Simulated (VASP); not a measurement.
# P (Pbcm) in VASP: a series of runs

P is run at these levels: PBE; tasks: single point.

Program: VASP 6.6.1. These are calculated values, not measurements. Logs are shortened: lines on timing, memory, paths and dates and some standing lists are left out, and cuts for length are marked.

### Step 1. The cell of the first run

The structure is orthorhombic, space group Pbcm (No. 57). The conventional cell has a = 10.985 Å, b = 4.558 Å, c = 3.310 Å, α = 90.00°, β = 90.00°, γ = 90.00°. Within 2.9 Å of P (site symmetry m) lie 3 P at 2.23 to 2.26 Å. Within 2.9 Å of P (site symmetry m) lie 3 P at 2.23 to 2.26 Å.

### Step 2. Single point, PBE (the distance across one plane changed)

The input, INCAR:

```
SYSTEM = P
PREC = Accurate ; ENCUT = 520
EDIFF = 1E-7 ; ISMEAR = 0
SIGMA = 0.03 ; LREAL = .FALSE.
LASPH = .TRUE. ; NELM = 60
ALGO = Normal ; ISIF = 2
LWAVE = .FALSE. ; LCHARG = .FALSE.
GGA = PE ; NBANDS = 30
```

The input, KPOINTS:

```
Automatic mesh
0
G
  10 7 3
  0 0 0
```

The input, POSCAR:

```
P
1.0
   -3.3104324909      0.0000000000      0.0000000000
    0.0000000000      0.0000000000     -4.5577726732
    0.0000000000    -10.9854350009      0.0000000000
P
8
Direct
    0.0000000000      0.0862797555      0.8671214194
    0.5000000000      0.0862797555      0.3534669760
    0.0000000000      0.4137202445      0.3534669760
    0.5000000000      0.4137202445      0.8671214194
    0.0000000000      0.9137202445      0.6738419107
    0.5000000000      0.9137202445      0.1601874673
    0.0000000000      0.5862797555      0.1601874673
    0.5000000000      0.5862797555      0.6738419107
```

Potentials or basis: VASP PAW PBE potentials, release 64 (P).

Started as:

```console
> cat potpaw_PBE.64/P/POTCAR > POTCAR
> mpirun -np 1 vasp_std > vasp.out
```

OUTCAR:

```text
SYSTEM = P
   PREC = Accurate
   ENCUT = 520
   EDIFF = 1E-7
   ISMEAR = 0
   LREAL = .FALSE.
   LASPH = .TRUE.
   NELM = 60
   ISIF = 2
   GGA = PE

 ion  position               nearest neighbor table
   1  0.000  0.086  0.867-   4 2.23   4 2.23   5 2.26
   2  0.500  0.086  0.353-   3 2.23   3 2.23   6 2.26
   3  0.000  0.414  0.353-   2 2.23   2 2.23   7 2.26
   4  0.500  0.414  0.867-   1 2.23   1 2.23   8 2.26
   5  0.000  0.914  0.674-   8 2.23   8 2.23   1 2.26
   6  0.500  0.914  0.160-   7 2.23   7 2.23   2 2.26
   7  0.000  0.586  0.160-   6 2.23   6 2.23   3 2.26
   8  0.500  0.586  0.674-   5 2.23   5 2.23   4 2.26

  LATTYP: Found a simple orthorhombic cell.
 ALAT       =     3.3104324909
 B/A-ratio  =     1.3767907020
 C/A-ratio  =     3.3184289458

  Lattice vectors:

 A1 = (  -3.3104324909,   0.0000000000,   0.0000000000)
 A2 = (   0.0000000000,   0.0000000000,  -4.5577726732)
 A3 = (   0.0000000000, -10.9854350009,   0.0000000000)

Analysis of symmetry for initial positions (statically):
=====================================================================
 Subroutine PRICEL returns:
 Original cell was already a primitive cell.

 Routine SETGRP: Setting up the symmetry group for a
 simple orthorhombic supercell.

 Subroutine GETGRP returns: Found  8 space group operations
 (whereof  2 operations were pure point group operations)
 out of a pool of  8 trial point group operations.

The static configuration has the point symmetry C_1h.
 The point group associated with its full space group is D_2h.

Analysis of symmetry for dynamics (positions and initial velocities):
=====================================================================
 Subroutine PRICEL returns:
 Original cell was already a primitive cell.

 Routine SETGRP: Setting up the symmetry group for a
 simple orthorhombic supercell.

 Subroutine GETGRP returns: Found  8 space group operations
 (whereof  2 operations were pure point group operations)
 out of a pool of  8 trial point group operations.

The dynamic configuration has the point symmetry C_1h.
 The point group associated with its full space group is D_2h.

 Subroutine INISYM returns: Found  8 space group operations
 (whereof  2 operations are pure point group operations),
 and found     1 'primitive' translations

[... 104 lines left out ...]
   ENCUT  =  520.0 eV  38.22 Ry    6.18 a.u.   6.16  8.47 20.43*2*pi/ulx,y,z
   NELM   =     60;   NELMIN=  2; NELMDL= -5     # of ELM steps
   EDIFF  = 0.1E-06   stopping-criterion for ELM
   LREAL  =      F    real-space projection
   EDIFFG = 0.1E-05   stopping-criterion for IOM
   NSW    =      0    number of steps for IOM
   IBRION =     -1    ionic relax: 0-MD 1-quasi-New 2-CG
   NFREE  =      0    steps in history (QN), initial steepest desc. (CG)
   ISIF   =      2    stress and relaxation
   ISYM   =      2    0-nonsym 1-usesym 2-fastsym
   POTIM  = 0.5000    time-step for ionic-motion
   TEBEG  =    0.0;   TEEND  =   0.0 temperature during run
   PSTRESS=    0.0 pullay stress
   NELECT =      40.0000    total number of electrons
   NUPDOWN=      -1.0000    fix difference up-down
   EMIN   =  10.00;   EMAX   =-10.00  energy-range for DOS
   EFERMI =   0.00;   METHOD = LEGACY
   ISMEAR =     0;   SIGMA  =   0.03  broadening in eV -4-tet -1-fermi 0-gaus
   EFERMI_NEDOS =   21; number of points for ismear=-14 and -15
   IALGO  =     38    algorithm
   IMIX   =      4    mixing-type and parameters
     AMIX     =   0.40;   BMIX     =  1.00
     AMIX_MAG =   1.60;   BMIX_MAG =  1.00
  volume/ion in A,a.u.               =      20.72       139.82
  Fermi-wavevector in a.u.,A,eV,Ry     =   1.019240  1.926085 14.134425  1.038851
  Thomas-Fermi vector in A             =   2.152743
   LORBIT       =      0    0 simple, 1 ext, 2 COOP (PROOUT), +10 PAW based schemes
   GGA     = PE    functional components
   LHFCALC =     F    Hartree Fock is set to
   AEXX    =    0.0000 exact exchange contribution
   IVDW    =     0    specifies the selected vdW correction
   LEPSILON=     F    determine dielectric tensor
   LRPA    =     F    only Hartree local field effects (RPA)
 non-spin polarized calculation
 Gauss-broadening in eV      SIGMA  =   0.03
  energy-cutoff  :      520.00
  volume of cell :      165.75
 maximum number of plane-waves:      4496
 NGX is ok and might be reduce to    28

 number of electron      39.9999997 magnetization

 Free energy of the ion-electron system (eV)
  ---------------------------------------------------
  ext. energy  EPLUGINS =         0.00000000
  ---------------------------------------------------
  free energy    TOTEN  =       -43.00157884 eV

  energy without entropy =      -43.00155202  energy(sigma->0) =      -43.00156543

 E-fermi :   5.7662     XC(G=0):  -9.3852

 val. band max:        5.7259959840   @ k =   0.0000   0.0000   0.0000
 cond. band min:       5.8063500240   @ k =   0.0000   0.0000   0.0000
 fundamental gap:      0.0803540400
 Fermi energy:         5.7661730036

 k-point     1 :       0.0000    0.0000    0.0000
  band No.  band energies     occupation
      1      -9.8812      2.00000
      2      -9.7377      2.00000
      3      -7.5008      2.00000
      4      -7.1647      2.00000
      5      -3.9854      2.00000
      6      -3.8956      2.00000
[... 781 lines left out ...]
     29      10.2059      0.00000
     30      10.2059      0.00000

 [... further k-points ...]
[... 5 lines left out ...]
  --------------------------------------------------------------------------------------
  -------------------------------------------------------------------------------------
  Total       -0.2313690      0.2197311     -0.3862965      0.0000000      0.0000000      0.0000000
  in kB       -2.2364601      2.1239652     -3.7340209      0.0000000      0.0000000      0.0000000
  external PRESSURE =      -1.2821719 kB  Pullay stress =       0.0000000 kB

 VOLUME and BASIS-vectors are now :
 -----------------------------------------------------------------------------
  energy-cutoff  :      520.00
  volume of cell :      165.75
      direct lattice vectors                 reciprocal lattice vectors
    -3.310432491  0.000000000  0.000000000    -0.302075334  0.000000000  0.000000000
     0.000000000  0.000000000 -4.557772673     0.000000000  0.000000000 -0.219405414
     0.000000000-10.985435001  0.000000000     0.000000000 -0.091029622  0.000000000

 POSITION                                       TOTAL-FORCE (eV/Angst)
 -----------------------------------------------------------------------------------
      0.00000     -9.52571     -0.39324        -0.000000      0.072816     -0.012368
     -1.65522     -3.88299     -0.39324         0.000000      0.021316     -0.036347
      0.00000     -3.88299     -1.88564         0.000000      0.021316      0.036347
     -1.65522     -9.52571     -1.88564         0.000000      0.072816      0.012368
      0.00000     -7.40245     -4.16453        -0.000000     -0.021316      0.036347
     -1.65522     -1.75973     -4.16453        -0.000000     -0.072816      0.012368
      0.00000     -1.75973     -2.67213        -0.000000     -0.072816     -0.012368
     -1.65522     -7.40245     -2.67213         0.000000     -0.021316     -0.036347
 -----------------------------------------------------------------------------------
    total drift:                                0.000000      0.000003     -0.000000

  FREE ENERGIE OF THE ION-ELECTRON SYSTEM (eV)
  ---------------------------------------------------
  free  energy   TOTEN  =       -43.0015788404 eV

  energy  without entropy=      -43.0015520222  energy(sigma->0) =      -43.00156543
```

OSZICAR:

```text
N       E                     dE             d eps       ncg     rms          rms(c)
DAV:   1     0.152504114864E+03    0.15250E+03   -0.16582E+04  2880   0.113E+03
DAV:   2    -0.311974991773E+02   -0.18370E+03   -0.17680E+03  3630   0.188E+02
DAV:   3    -0.430631874815E+02   -0.11866E+02   -0.11711E+02  3628   0.477E+01
DAV:   4    -0.433032788307E+02   -0.24009E+00   -0.23894E+00  3858   0.769E+00
DAV:   5    -0.433084243854E+02   -0.51456E-02   -0.51434E-02  3730   0.111E+00    0.141E+01
DAV:   6    -0.430914218269E+02    0.21700E+00   -0.12655E-01  3480   0.148E+00    0.840E+00
DAV:   7    -0.430008366430E+02    0.90585E-01   -0.23323E-01  3564   0.204E+00    0.354E-01
DAV:   8    -0.430012389062E+02   -0.40226E-03   -0.22675E-02  3430   0.676E-01    0.213E-01
DAV:   9    -0.430014358912E+02   -0.19698E-03   -0.76019E-04  3962   0.133E-01    0.140E-01
DAV:  10    -0.430015475331E+02   -0.11164E-03   -0.31083E-04  3550   0.751E-02    0.846E-02
DAV:  11    -0.430015768568E+02   -0.29324E-04   -0.62145E-05  3492   0.429E-02    0.186E-02
DAV:  12    -0.430015776613E+02   -0.80454E-06   -0.15608E-06  4192   0.601E-03    0.140E-02
DAV:  13    -0.430015786817E+02   -0.10204E-05   -0.17111E-06  3390   0.677E-03    0.345E-03
DAV:  14    -0.430015787962E+02   -0.11450E-06   -0.17765E-07  2408   0.207E-03    0.120E-03
DAV:  15    -0.430015788404E+02   -0.44170E-07   -0.25253E-08  2202   0.868E-04
   1 F= -.43001579E+02 E0= -.43001565E+02  d E =-.268182E-04
```

Run time: 4.5 min. Hardware: 1 thread of Intel Xeon Platinum 8488C (Sapphire Rapids), shared host; peak memory 0.35 GiB.

What came out:

| Property | Result |
| --- | --- |
| Free energy | -43.0016 eV |
| Pressure | -0.1 GPa |
| Largest force | 0.074 eV/Å |
| Band gap on the k mesh | 0.08 eV |

Forces in eV/Å, atoms in the order of the input:
```
P    0.000  0.073 -0.012
P    0.000  0.021 -0.036
P    0.000  0.021  0.036
P    0.000  0.073  0.012
P    0.000 -0.021  0.036
P    0.000 -0.073  0.012
P    0.000 -0.073 -0.012
P    0.000 -0.021 -0.036
```

Stress tensor (GPa, compression positive):
```
-0.22  0.00  0.00
 0.00  0.21  0.00
 0.00  0.00 -0.37
```

Caveat: the cell differs from its parent crystal (the distance across one plane changed); this functional lacks dispersion, which binds layers or chains, so the pressure and a relaxed spacing across them are unreliable. A k mesh can miss the band edges.

### Step 3. Single point, PBE (the distance across one plane changed)

The input, INCAR:

```
  ALGO = Normal
  EDIFF = 1E-6
  ENCUT = 520
  GGA = PE
  ISIF = 2
  ISMEAR = 0
  LASPH = True
  LCHARG = True
  LELF = True
  LREAL = False
  LVHAR = True
  LWAVE = False
  NBANDS = 30
  NELM = 80
  PREC = Accurate
  SIGMA = 0.03
```

The input, KPOINTS:

```
k-points
0
Gamma
  10 7 3
```

The input, POSCAR:

```
P
1.0
   -3.3104324909      0.0000000000      0.0000000000
    0.0000000000      0.0000000000     -4.5577726732
    0.0000000000    -11.7854350009      0.0000000000
P
8
Direct
    0.0000000000      0.0862797555      0.8082608737
    0.5000000000      0.0862797555      0.3294734976
    0.0000000000      0.4137202445      0.3294734976
    0.5000000000      0.4137202445      0.8082608737
    0.0000000000      0.9137202445      0.6281012547
    0.5000000000      0.9137202445      0.1493138786
    0.0000000000      0.5862797555      0.1493138786
    0.5000000000      0.5862797555      0.6281012547
```

Potentials or basis: VASP PAW PBE potentials, release 64 (P).

Started as:

```console
> cat potpaw_PBE.64/P/POTCAR > POTCAR
> mpirun -np 1 vasp_std > vasp.out
```

Run time: 3.5 min. Hardware: 1 thread of Intel Xeon Platinum 8488C (Sapphire Rapids), shared host; peak memory 0.38 GiB.

The run converged. Its results:

```
Free energy            : -43.0055 eV
Pressure               : -0.3 GPa
Largest force          : 0.070 eV/Å
Band gap on the k mesh : 0.23 eV
```

Forces on the atoms (eV/Å):
```
P    0.000  0.040 -0.057
P    0.000  0.055 -0.036
P    0.000  0.055  0.036
P    0.000  0.040  0.057
P    0.000 -0.055  0.036
P    0.000 -0.040  0.057
P    0.000 -0.040 -0.057
P    0.000 -0.055 -0.036
```

Stress tensor (GPa, compression positive):
```
-0.29  0.00  0.00
 0.00 -0.56  0.00
 0.00  0.00 -0.19
```

Levels at points of the mesh, in eV from the valence-band top:
```tsv
k point	band 18	band 19	band 20	band 21	band 22	band 23
(0.00, 0.00, 0.00)	-1.62	-0.73	0.00	0.23	0.89	1.21
(0.50, 0.00, 0.00)	-2.53	-2.13	-2.13	0.79	0.79	0.97
```

Caveat: the cell differs from its parent crystal (the distance across one plane changed); this functional lacks dispersion, which binds layers or chains, so the pressure and a relaxed spacing across them are unreliable.
